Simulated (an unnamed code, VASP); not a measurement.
SnTe: VASP beside the unnamed code

The input INCAR:

```
ALGO = Normal
EDIFF = 1E-6
ENCUT = 520
GGA = PE
ISIF = 2
ISMEAR = 0
LASPH = T
LCHARG = F
LREAL = F
LWAVE = F
NBANDS = 17
NELM = 80
PREC = Accurate
SIGMA = 0.03
```

File KPOINTS:

```
k-points
0
Gamma
  10 10 10
```

POSCAR

```
SnTe
1.0
    0.0000000000      3.2327813382      3.2327813382
    3.2327813382      0.0000000000      3.2327813382
    3.2327813382      3.2327813382      0.0000000000
Sn Te
1 1
Direct
    0.0000000000      0.0000000000      0.0000000000
    0.5000000000      0.5000000000      0.5000000000
```

Input for the unnamed code:

```yaml
crystal:
  lattice:
    - [0.0, 3.2327813382, 3.2327813382]
    - [3.2327813382, 0.0, 3.2327813382]
    - [3.2327813382, 3.2327813382, 0.0]
  atoms:
    - { symbol: Sn, position: [0.0, 0.0, 0.0] }
    - { symbol: Te, position: [0.5, 0.5, 0.5] }
basis:
  ecutwfc: 420
kpoints:
  mp_grid: { grid: [10, 10, 10] }
hamiltonian:
  xc: pbe
scf:
  occupations: { method: gaussian, width: 0.03 }
output:
  forces: true
  stress: true
  eigenvalues: true
  write_density: true
  write_potential: true
  elf: true
  volumetric_format: npy
```

Change from the starting cell: mode 1 frozen in at +0.000 Å, equal normal strain along x, y and z +0.0083.

Alike in both runs: task single point; functional PBE; k mesh 10 × 10 × 10; occupations gaussian, width 0.03 eV; no spin polarisation.

```csv
,VASP,unnamed code
version,VASP 6.6.1,unnamed code
potentials or method,"VASP PAW PBE potentials, release 64 (Sn_d, Te)","scalar-relativistic, plane waves, PAW"
plane-wave cutoff (eV),520,420
valence electrons in the cell,20,30
```

|  | VASP | unnamed code | unnamed code less VASP |
| --- | --- | --- | --- |
| gap on the k mesh at the Fermi level (eV) | 0.12 | 0.12 | 0.000 |
| least direct gap on the mesh (eV) | 0.12 | 0.12 | 0.000 |
| pressure (GPa) | -1.0 | -1.0 | +0.06 |

VASP's potentials hold 20 valence electrons a cell and the unnamed code's 30, so a difference there can come from the potentials and not from the codes.

Neither program's run includes spin-orbit coupling.

Time and hardware:

- unnamed code: 5.2 s of wall time on 1 thread of an Arm Neoverse V1, started by `dft run input.yaml --threads 1 --pin off --max-ram 2048MiB --backend cpu --events-out ev --progress --plain --runs-dir out`.

Each run was timed once on a shared host, so it is rough. A run may also have computed things that aren't shown. The unnamed code was a development build. These times show the scale of the cost.
